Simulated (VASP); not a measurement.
ZnCu, 2 atoms in the cell. The structure is trigonal, space group R-3m (No. 166). Conventional cell: a = 5.109 Å, b = 5.109 Å, c = 3.451 Å, α = 90.00°, β = 90.00°, γ = 120.00°. Within 2.3 Å of Zn (site symmetry -3m) lie 2 Cu at 1.73 Å. Cu (site symmetry -3m) has 2 Zn at 1.73 Å within 2.3 Å. 

| Quantity | Value |
| --- | --- |
| Program | VASP 6.6.1 |
| Task | single point |
| Functional | PBE |
| Potentials or basis | VASP PAW PBE potentials, release 64 (Zn, Cu) |
| Cutoff | 520 eV |
| k mesh | 16 × 16 × 16 |
| Occupations | gaussian, width 0.15 eV |
| Spin | no spin polarisation |
| Dipole correction | no |
| Further INCAR settings | ALGO = Fast; EDIFF = 1e-06; NBANDS = 18 |

Potentials or basis: VASP PAW PBE potentials, release 64 (Zn, Cu).

Command:

```console
$ cat potpaw_PBE.64/Zn/POTCAR potpaw_PBE.64/Cu/POTCAR > POTCAR
$ mpirun -np 1 vasp_std > vasp.out
```

Hardware: 1 thread of Intel(R) Xeon(R) 6975P-C (Granite Rapids), with other jobs on the host.

Problem. Estimate the wall time of this run.

Solution. It took 65 s on 1 thread of Intel(R) Xeon(R) 6975P-C (Granite Rapids), on a shared host, peak memory 0.31 GiB. Counts: scf iterations 15, k points 417.
